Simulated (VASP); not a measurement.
# Li2ZnO2 in VASP: a series of runs

Li2ZnO2 is run at these levels: PBE; tasks: single point.

Everything below comes from runs of VASP 6.6.1. Logs are shortened: lines on timing, memory, paths and dates and some standing lists are left out, and cuts for length are marked.

## Step 1: The cell of the first run

Symmetry: Cm, No. 8, monoclinic system. Conventional cell: a = 7.406 Å, b = 6.346 Å, c = 5.264 Å, α = 90.00°, β = 110.14°, γ = 90.00°. Li (site symmetry 1) has 4 O at 1.93 to 2.02 Å and 2 Li at 2.47 to 2.55 Å and 2 Zn at 2.50 to 2.56 Å within 2.6 Å. Within 2.6 Å of Li (site symmetry m) lie 4 O at 1.91 to 2.09 Å and 4 Li at 2.47 to 2.55 Å and 1 Zn at 2.51 Å. Li (site symmetry m) has 3 O at 1.84 to 1.99 Å within 2.4 Å. Within 2.7 Å of Zn (site symmetry m) lie 4 O at 1.87 to 2.16 Å and 5 Li at 2.50 to 2.64 Å. Within 2.6 Å of Zn (site symmetry m) lie 3 O at 1.89 to 1.95 Å and 1 Li at 2.51 Å. Within 2.6 Å of O (site symmetry 1) lie 2 Zn at 1.95 to 2.16 Å and 4 Li at 1.99 to 2.09 Å. Within 2.4 Å of O (site symmetry m) lie 4 Li at 1.84 to 1.93 Å and 1 Zn at 1.87 Å. O (site symmetry m) has 2 Zn at 1.89 to 1.91 Å and 3 Li at 1.97 to 1.98 Å within 2.5 Å.

## Step 2: Single point, PBE

INCAR

```
ALGO     = Normal         # electronic algorithm
EDIFF    = 1E-6           # SCF threshold, eV
ENCUT    = 520            # plane-wave cutoff, eV
GGA      = PE             # functional
ISIF     = 2              # what is computed and relaxed
ISMEAR   = 0              # smearing method
LASPH    = True           # aspherical terms in the spheres
LCHARG   = False          # write CHGCAR
LREAL    = False          # projectors in reciprocal space
LWAVE    = False          # write WAVECAR
NBANDS   = 41             # bands
NELM     = 100            # most SCF steps
PREC     = Accurate       # precision mode
SIGMA    = 0.1            # smearing width, eV
```

KPOINTS

```
k-points
0
Gamma
  4 4 4
```

POSCAR

```
Li2ZnO2
1.0
    3.7027730981     -3.1730934417      0.0000000000
    3.7027730981      3.1730934417      0.0000000000
   -1.8124312131      0.0000000000      4.9425010700
Li Zn O
4 2 4
Direct
    0.0063432426      0.5128194217      0.9896279825
    0.5128194217      0.0063432426      0.9896279825
    0.5441765702      0.5441765702      0.1085381039
    0.9086995633      0.9086995633      0.5896842363
    0.0398729507      0.0398729507      0.1247408484
    0.4128312111      0.4128312111      0.6004939660
    0.2230866920      0.7202068264      0.8309452108
    0.8178824451      0.8178824451      0.2165008648
    0.7202068264      0.2230866920      0.8309452108
    0.3136641065      0.3136641065      0.2188923814
```

Potentials or basis: VASP PAW PBE potentials, release 64 (Li_sv, Zn, O).

On the command line:

```console
$ cat potpaw_PBE.64/Li_sv/POTCAR potpaw_PBE.64/Zn/POTCAR potpaw_PBE.64/O/POTCAR > POTCAR
$ mpirun -np 1 vasp_std > vasp.out
```

OUTCAR:

```text
EDIFF = 1E-6
   ENCUT = 520
   GGA = PE
   ISIF = 2
   ISMEAR = 0
   LASPH = True
   LREAL = False
   NELM = 100
   PREC = Accurate

 ion  position               nearest neighbor table
   1  0.006  0.513  0.990-   8 1.93  10 1.97   9 2.00   7 2.02   3 2.47   5 2.50   3 2.55   5 2.56

   2  0.513  0.006  0.990-   8 1.93  10 1.97   7 2.00   9 2.02   3 2.47   5 2.50   3 2.55   5 2.56

   3  0.544  0.544  0.109-   8 1.91  10 1.98   9 2.09   7 2.09   1 2.47   2 2.47   6 2.51   2 2.55
                             1 2.55
   4  0.909  0.909  0.590-   8 1.84   7 1.99   9 1.99   5 2.64
   5  0.040  0.040  0.125-   8 1.87  10 1.91   9 2.16   7 2.16   1 2.50   2 2.50   1 2.56   2 2.56
                             4 2.64   6 3.02
   6  0.413  0.413  0.600-  10 1.89   9 1.95   7 1.95   3 2.51   5 3.02
   7  0.223  0.720  0.831-   6 1.95   4 1.99   2 2.00   1 2.02   3 2.09   5 2.16
   8  0.818  0.818  0.217-   4 1.84   5 1.87   3 1.91   2 1.93   1 1.93
   9  0.720  0.223  0.831-   6 1.95   4 1.99   1 2.00   2 2.02   3 2.09   5 2.16
  10  0.314  0.314  0.219-   6 1.89   5 1.91   1 1.97   2 1.97   3 1.98

  LATTYP: Found a base centered monoclinic cell.
 ALAT       =     7.4055461962
 B/A-ratio  =     0.8569505497
 C/A-ratio  =     0.7108638486
 COS(beta)  =    -0.3442849266

  Lattice vectors:

 A1 = (   3.7027730981,  -3.1730934417,   0.0000000000)
 A2 = (   3.7027730981,   3.1730934417,   0.0000000000)
 A3 = (  -1.8124312131,   0.0000000000,   4.9425010700)

Analysis of symmetry for initial positions (statically):
=====================================================================
 Subroutine PRICEL returns:
 Original cell was already a primitive cell.

 Routine SETGRP: Setting up the symmetry group for a
 base centered monoclinic supercell.

 Subroutine GETGRP returns: Found  2 space group operations
 (whereof  2 operations were pure point group operations)
 out of a pool of  4 trial point group operations.

The static configuration has the point symmetry C_1h.

Analysis of symmetry for dynamics (positions and initial velocities):
=====================================================================
 Subroutine PRICEL returns:
 Original cell was already a primitive cell.

 Routine SETGRP: Setting up the symmetry group for a
 base centered monoclinic supercell.

 Subroutine GETGRP returns: Found  2 space group operations
 (whereof  2 operations were pure point group operations)
 out of a pool of  4 trial point group operations.

The dynamic configuration has the point symmetry C_1h.

 Subroutine INISYM returns: Found  2 space group operations
 (whereof  2 operations are pure point group operations),
 and found     1 'primitive' translations

----------------------------------------------------------------------------------------

                                     Primitive cell

  volume of cell :     116.1413

  direct lattice vectors                    reciprocal lattice vectors
     3.702773098 -3.173093442  0.000000000     0.135033929 -0.157574937  0.049517381
     3.702773098  3.173093442  0.000000000     0.135033929  0.157574937  0.049517381
    -1.812431213  0.000000000  4.942501070     0.000000000  0.000000000  0.202326714

  length of vectors
     4.876376791  4.876376791  5.264335070     0.213344777  0.213344777  0.202326714

  position of ions in fractional coordinates (direct lattice)
     0.006343243  0.512819422  0.989627982
     0.512819422  0.006343243  0.989627982
     0.544176570  0.544176570  0.108538104
     0.908699563  0.908699563  0.589684236
     0.039872951  0.039872951  0.124740848
     0.412831211  0.412831211  0.600493966
     0.223086692  0.720206826  0.830945211
     0.817882445  0.817882445  0.216500865
     0.720206826  0.223086692  0.830945211
     0.313664106  0.313664106  0.218892381

  ion indices of the primitive-cell ions
   primitive index   ion index
                 1           1
                 2           2
                 3           3
                 4           4
                 5           5
                 6           6
                 7           7
                 8           8
                 9           9
                10          10

----------------------------------------------------------------------------------------

 KPOINTS: k-points

Automatic generation of k-mesh.
 Grid dimensions read from file:
 generate k-points for:    4    4    4

 Generating k-lattice:

  Cartesian coordinates                     Fractional coordinates (reciprocal lattice)
     0.033758482 -0.039393734  0.012379345     0.250000000 -0.000000000  0.000000000
     0.033758482  0.039393734  0.012379345    -0.000000000  0.250000000  0.000000000
     0.000000000  0.000000000  0.050581678     0.000000000  0.000000000  0.250000000

  Length of vectors
     0.053336194  0.053336194  0.050581678

  Shift w.r.t. Gamma in fractional coordinates (k-lattice)
     0.000000000  0.000000000  0.000000000

 Subroutine IBZKPT returns following result:
 ===========================================

 Found     24 irreducible k-points:

 Following reciprocal coordinates:
            Coordinates               Weight
  0.000000  0.000000  0.000000      1.000000
  0.250000  0.000000 -0.000000      4.000000
  0.500000  0.000000 -0.000000      2.000000
  0.250000  0.250000 -0.000000      2.000000
  0.500000  0.250000 -0.000000      4.000000
 -0.250000  0.250000  0.000000      2.000000
[... 16 lines left out ...]
 -0.250000  0.250000  0.500000      2.000000
  0.500000  0.500000  0.500000      1.000000
   k-points           NKPTS =     24   k-points in BZ     NKDIM =     24   number of bands    NBANDS=     41
   number of dos      NEDOS =    301   number of ions     NIONS =     10
   total plane-waves  NPLWV =  51840
   dimension x,y,z NGX =    36 NGY =   36 NGZ =   40
   dimension x,y,z NGXF=    72 NGYF=   72 NGZF=   80
   ions per type =               4   2   4
   NGX,Y,Z   is equivalent  to a cutoff of  12.27, 12.27, 12.63 a.u.
   NGXF,Y,Z  is equivalent  to a cutoff of  24.55, 24.55, 25.26 a.u.
 SYSTEM =  unknown system
   PREC   = accura    normal or accurate (medium, high low for compatibility)
   ISTART =      0    job   : 0-new  1-cont  2-samecut
   ICHARG =      2    charge: 1-file 2-atom 10-const
   ISPIN  =      1    spin polarized calculation?
   LNONCOLLINEAR =      F non collinear calculations
   LSORBIT =      F    spin-orbit coupling
   LASPH  =      T    aspherical Exc in radial PAW
   ENCUT  =  520.0 eV  38.22 Ry    6.18 a.u.   9.07  9.07  9.79*2*pi/ulx,y,z
   NELM   =    100;   NELMIN=  2; NELMDL= -5     # of ELM steps
   EDIFF  = 0.1E-05   stopping-criterion for ELM
   LREAL  =      F    real-space projection
   EDIFFG = 0.1E-04   stopping-criterion for IOM
   NSW    =      0    number of steps for IOM
   IBRION =     -1    ionic relax: 0-MD 1-quasi-New 2-CG
   NFREE  =      0    steps in history (QN), initial steepest desc. (CG)
   ISIF   =      2    stress and relaxation
   ISYM   =      2    0-nonsym 1-usesym 2-fastsym
   POTIM  = 0.5000    time-step for ionic-motion
   TEBEG  =    0.0;   TEEND  =   0.0 temperature during run
   PSTRESS=    0.0 pullay stress
   NELECT =      60.0000    total number of electrons
   NUPDOWN=      -1.0000    fix difference up-down
   EMIN   =  10.00;   EMAX   =-10.00  energy-range for DOS
   EFERMI =   0.00;   METHOD = LEGACY
   ISMEAR =     0;   SIGMA  =   0.10  broadening in eV -4-tet -1-fermi 0-gaus
   EFERMI_NEDOS =   21; number of points for ismear=-14 and -15
   IALGO  =     38    algorithm
   IMIX   =      4    mixing-type and parameters
     AMIX     =   0.40;   BMIX     =  1.00
     AMIX_MAG =   1.60;   BMIX_MAG =  1.00
  volume/ion in A,a.u.               =      11.61        78.38
  Fermi-wavevector in a.u.,A,eV,Ry     =   1.313600  2.482343 23.477450  1.725544
  Thomas-Fermi vector in A             =   2.443911
   LORBIT       =      0    0 simple, 1 ext, 2 COOP (PROOUT), +10 PAW based schemes
   GGA     = PE    functional components
   LHFCALC =     F    Hartree Fock is set to
   AEXX    =    0.0000 exact exchange contribution
   IVDW    =     0    specifies the selected vdW correction
   LEPSILON=     F    determine dielectric tensor
   LRPA    =     F    only Hartree local field effects (RPA)
 non-spin polarized calculation
 Gauss-broadening in eV      SIGMA  =   0.10
  energy-cutoff  :      520.00
  volume of cell :      116.14
 maximum number of plane-waves:      3148
   NGX = 19   NGY = 19   NGZ = 19

 number of electron      60.0000016 magnetization

 Free energy of the ion-electron system (eV)
  ---------------------------------------------------
  ext. energy  EPLUGINS =         0.00000000
  ---------------------------------------------------
  free energy    TOTEN  =       -45.96746335 eV

  energy without entropy =      -45.96746335  energy(sigma->0) =      -45.96746335

 E-fermi :   0.8044     XC(G=0):  -9.2692

 val. band max:        0.3724428158   @ k =   0.0000   0.0000   0.0000
 cond. band min:       2.2257608595   @ k =   0.0000   0.0000   0.0000
 fundamental gap:      1.8533180437
 Fermi energy:         0.8043691909

 k-point     1 :       0.0000    0.0000    0.0000
  band No.  band energies     occupation
      1     -42.9515      2.00000
      2     -42.6539      2.00000
      3     -42.4346      2.00000
      4     -42.4291      2.00000
      5     -16.6229      2.00000
      6     -15.8712      2.00000
[... 33 lines left out ...]
     40      11.0609      0.00000
     41      11.8855      0.00000

 k-point     2 :       0.2500    0.0000   -0.0000
  band No.  band energies     occupation
      1     -42.9507      2.00000
      2     -42.6538      2.00000
      3     -42.4342      2.00000
      4     -42.4302      2.00000
      5     -16.5954      2.00000
      6     -15.8638      2.00000
[... 957 lines left out ...]
     40      11.4938      0.00000
     41      11.7228      0.00000

 k-point    24 :       0.5000    0.5000    0.5000
  band No.  band energies     occupation
      1     -42.9486      2.00000
      2     -42.6537      2.00000
      3     -42.4361      2.00000
      4     -42.4307      2.00000
      5     -16.5381      2.00000
      6     -15.9109      2.00000
[... 33 lines left out ...]
     40      11.5099      0.00000
     41      12.3044      0.00000

------------------------ aborting loop because EDIFF is reached ----------------------------------------

  FORCE on cell =-STRESS in cart. coord.  units (eV):
  Direction    XX          YY          ZZ          XY          YZ          ZX
  --------------------------------------------------------------------------------------
  -------------------------------------------------------------------------------------
  Total        0.4773925      0.2272005      0.3916343      0.0000000      0.0000000     -0.1098069
  in kB        6.5856622      3.1342467      5.4026220      0.0000000      0.0000000     -1.5147943
  external PRESSURE =       5.0408436 kB  Pullay stress =       0.0000000 kB

 VOLUME and BASIS-vectors are now :
 -----------------------------------------------------------------------------
  energy-cutoff  :      520.00
  volume of cell :      116.14
      direct lattice vectors                 reciprocal lattice vectors
     3.702773098 -3.173093442  0.000000000     0.135033929 -0.157574937  0.049517381
     3.702773098  3.173093442  0.000000000     0.135033929  0.157574937  0.049517381
    -1.812431213  0.000000000  4.942501070     0.000000000  0.000000000  0.202326714

 POSITION                                       TOTAL-FORCE (eV/Angst)
 -----------------------------------------------------------------------------------
      0.12871      1.60710      4.89124         0.003264     -0.007248     -0.008894
      0.12871     -1.60710      4.89124         0.003264      0.007248     -0.008894
      3.83321      0.00000      0.53645        -0.007514      0.000000      0.003324
      5.66065      0.00000      2.91451         0.001779      0.000000      0.013041
      0.06920      0.00000      0.61653         0.025120      0.000000     -0.018768
      1.96889      0.00000      2.96794         0.001704      0.000000      0.014213
      1.98677      1.57741      4.10695         0.001004      0.034183      0.025902
      5.66447      0.00000      1.07006        -0.120628      0.000000      0.021936
      1.98677     -1.57741      4.10695         0.001004     -0.034183      0.025902
      1.92613      0.00000      1.08188         0.091003      0.000000     -0.067761
 -----------------------------------------------------------------------------------
    total drift:                               -0.002168      0.000000     -0.001249

  FREE ENERGIE OF THE ION-ELECTRON SYSTEM (eV)
  ---------------------------------------------------
  free  energy   TOTEN  =       -45.9674633523 eV

  energy  without entropy=      -45.9674633523  energy(sigma->0) =      -45.96746335
```

Run time: 74 s. Hardware: 1 thread of AMD EPYC 9R45 (Zen 5), shared host; peak memory 0.23 GiB.

Results:

| Property | Result |
| --- | --- |
| Free energy | -45.9675 eV |
| Largest force | 0.123 eV/Å |
| Band gap on the k mesh | 1.85 eV |

Forces on the atoms (eV/Å):
```
Li   0.003 -0.007 -0.009
Li   0.003  0.007 -0.009
Li  -0.008  0.000  0.003
Li   0.002  0.000  0.013
Zn   0.025  0.000 -0.019
Zn   0.002  0.000  0.014
O    0.001  0.034  0.026
O   -0.121  0.000  0.022
O    0.001 -0.034  0.026
O    0.091  0.000 -0.068
```

Levels at points of the mesh, in eV from the valence-band top:
| k point | band 26 | band 27 | band 28 | band 29 | band 30 | band 31 | band 32 | band 33 | band 34 | band 35 |
| --- | --- | --- | --- | --- | --- | --- | --- | --- | --- | --- |
| (0.00, 0.00, 0.00) | -1.27 | -1.03 | -0.93 | -0.44 | 0.00 | 1.85 | 4.82 | 5.82 | 5.83 | 8.45 |
| (0.50, 0.00, 0.00) | -1.41 | -1.08 | -0.68 | -0.49 | -0.31 | 3.48 | 4.01 | 6.41 | 7.53 | 7.83 |
| (0.50, 0.50, 0.00) | -1.03 | -0.82 | -0.74 | -0.61 | -0.18 | 4.19 | 4.88 | 5.73 | 6.06 | 8.35 |
| (0.00, 0.00, 0.50) | -1.19 | -1.07 | -0.89 | -0.67 | -0.40 | 3.53 | 4.51 | 4.87 | 5.86 | 8.27 |
| (0.50, 0.00, 0.50) | -1.14 | -1.07 | -0.86 | -0.49 | -0.35 | 3.97 | 4.42 | 6.03 | 6.88 | 7.84 |
| (0.50, 0.50, 0.50) | -0.92 | -0.73 | -0.53 | -0.47 | -0.20 | 4.02 | 4.32 | 6.90 | 7.48 | 7.51 |

Caveat: the cutoff is under 1.25 times the usual one of these potentials, so pressure, stress and relaxed cells hold a basis-set (Pulay) error.

## Step 3: Single point, PBE

INCAR

```
PREC = Accurate
ENCUT = 520
EDIFF = 1E-7
ISMEAR = 0
SIGMA = 0.1
LREAL = False
LASPH = True
NELM = 80
ALGO = Normal
ISIF = 2
LWAVE = False
LCHARG = False
GGA = PE
NBANDS = 41
```

KPOINTS

```
Automatic mesh
0
Gamma
  4 4 4
```

POSCAR

```
Li2ZnO2
1.0
    4.8207844596      0.6535881971     -0.3363958111
    0.6447068912      5.1843092527     -0.6484707591
   -0.3309717611     -0.6495675306      4.8214436064
Li Zn O
4 2 4
Direct
    0.0935805962     -0.0103720175      0.5128194217
    0.5871337848      0.9896418159      0.0064740353
    0.5557757725      0.1085381039      0.5442050741
    0.1913050701      0.5896842363      0.9087803580
    0.0600508880      0.1247408484      0.0398729507
    0.6871894223      0.6004939660      0.4129280057
    0.8768371468      0.8309452108      0.7202068264
    0.2820407294      0.2165008648      0.8178817809
    0.3798195238      0.8309345902      0.2231601065
    0.7862670663      0.2188923814      0.3136714406
```

Potentials or basis: VASP PAW PBE potentials, release 64 (Li_sv, Zn, O).

On the command line:

```console
$ cat potpaw_PBE.64/Li_sv/POTCAR potpaw_PBE.64/Zn/POTCAR potpaw_PBE.64/O/POTCAR > POTCAR
$ mpirun -np 1 vasp_std > vasp.out
```

Run time: 2 min. Hardware: 1 thread of AMD EPYC 9R45 (Zen 5), shared host; peak memory 0.27 GiB.

The run converged. Its results:

```yaml
Free_energy: -45.9675 eV
Largest_force: 0.122 eV/Å
Band_gap_on_the_k_mesh: 1.85 eV
```

Forces in eV/Å, atoms in the order of the input:
```
Li  -0.005 -0.009 -0.003
Li   0.004 -0.009  0.004
Li   0.004  0.004 -0.004
Li  -0.003  0.013  0.003
Zn  -0.014 -0.023  0.015
Zn  -0.004  0.012  0.003
O    0.023  0.027  0.032
O    0.081  0.043 -0.081
O   -0.032  0.027 -0.023
O   -0.054 -0.083  0.054
```

Levels at points of the mesh, in eV from the valence-band top:
```tsv
k point	band 27	band 28	band 29	band 30	band 31	band 32	band 33	band 34
(0.00, 0.00, 0.00)	-1.03	-0.93	-0.44	0.00	1.85	4.82	5.82	5.82
(0.50, 0.00, 0.00)	-1.08	-0.68	-0.49	-0.31	3.48	4.01	6.41	7.53
(0.00, 0.50, 0.00)	-1.07	-0.89	-0.67	-0.40	3.53	4.51	4.87	5.86
(0.50, 0.50, 0.00)	-1.07	-0.86	-0.49	-0.35	3.97	4.42	6.03	6.87
(0.00, 0.00, 0.50)	-1.08	-0.68	-0.49	-0.31	3.48	4.01	6.41	7.53
(0.50, 0.00, 0.50)	-0.82	-0.74	-0.61	-0.18	4.19	4.88	5.73	6.06
(0.00, 0.50, 0.50)	-1.07	-0.86	-0.50	-0.35	3.97	4.42	6.03	6.87
(0.50, 0.50, 0.50)	-0.73	-0.53	-0.47	-0.20	4.02	4.32	6.90	7.48
```

Caveat: the cutoff is under 1.25 times the usual one of these potentials, so pressure, stress and relaxed cells hold a basis-set (Pulay) error.
